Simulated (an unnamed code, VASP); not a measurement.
## Lu2AsP: VASP beside the unnamed code

POSCAR

```
Lu2AsP
1.0
    1.9790096176      1.1425817355      6.4642861718
   -1.9790096176      1.1425817355      6.4642861718
    0.0000000000     -2.2851634709      6.4642861718
P As Lu
1 1 2
Direct
    1.0000000000      0.0000000000      0.0000000000
    0.5000000000      0.5000000000      0.5000000000
    0.2521726355      0.2521726355      0.2521726355
    0.7478273645      0.7478273645      0.7478273645
```

Contents of INCAR.step1:

```
PREC = Accurate
ENCUT = 560
ISMEAR = -1
SIGMA = 0.02
LREAL = F
LASPH = T
NELM = 120
NBANDS = 43
GGA = PE
ALGO = Normal
EDIFF = 1E-5
LWAVE = T
LCHARG = F
GGA_COMPAT = F
```

Contents of INCAR.step2:

```
PREC = Accurate
ENCUT = 560
EDIFF = 1E-6
ISMEAR = -1
SIGMA = 0.02
LREAL = F
LASPH = T
NELM = 120
ALGO = Normal
ISIF = 2
LWAVE = F
LCHARG = T
METAGGA = R2SCAN
LMIXTAU = T
LELF = T
LVHAR = T
NBANDS = 43
ISTART = 1
GGA_COMPAT = F
```

File KPOINTS:

```
Automatic mesh
0
Gamma
  6 6 6
```

Input for the unnamed code:

```yaml
crystal:
  lattice:
    - [1.9790096176, 1.1425817355, 6.4642861718]
    - [-1.9790096176, 1.1425817355, 6.4642861718]
    - [0.0, -2.2851634709, 6.4642861718]
  atoms:
    - { symbol: P, position: [1.0, 0.0, 0.0] }
    - { symbol: As, position: [0.5, 0.5, 0.5] }
    - { symbol: Lu, position: [0.2521726355, 0.2521726355, 0.2521726355] }
    - { symbol: Lu, position: [0.7478273645, 0.7478273645, 0.7478273645] }
kpoints:
  mp_grid: { grid: [6, 6, 6] }
hamiltonian:
  xc: r2scan
scf:
  occupations: { method: fermi_dirac, width: 0.02 }
  n_extra_bands: 5
output:
  forces: true
  stress: true
  eigenvalues: true
  write_density: true
  write_potential: true
  elf: true
  volumetric_format: npy
```

Alike in both runs: task single point; functional r2SCAN; k mesh 6 × 6 × 6; occupations fermi-dirac, width 0.02 eV; no spin polarisation.

```csv
,VASP,unnamed code
version,VASP 6.6.1,unnamed code
potentials or method,"VASP PAW PBE potentials, release 64 (P, As_d, Lu)","plane waves, PAW"
plane-wave cutoff (eV),560,500
valence electrons in the cell,70,70
```

The unnamed code gave:

```
pressure (GPa) : 0.0
```

Task: Estimate VASP's values.

Result: Pressure (GPa): 0.5.

VASP's potentials were made for PBE, not for r2SCAN.

Neither program's run includes spin-orbit coupling.

Cost of the runs:

- unnamed code: 8.5 s of wall time on 4 threads (processor not recorded), started by `dft run input.yaml --threads 4 --pin off --max-ram 3686MiB --backend cpu --events-out ev --progress --plain --runs-dir out`.

Each time is that of a single run on a host shared with other jobs, which can slow it. A run may also have computed things that aren't shown. The unnamed code was a development build.
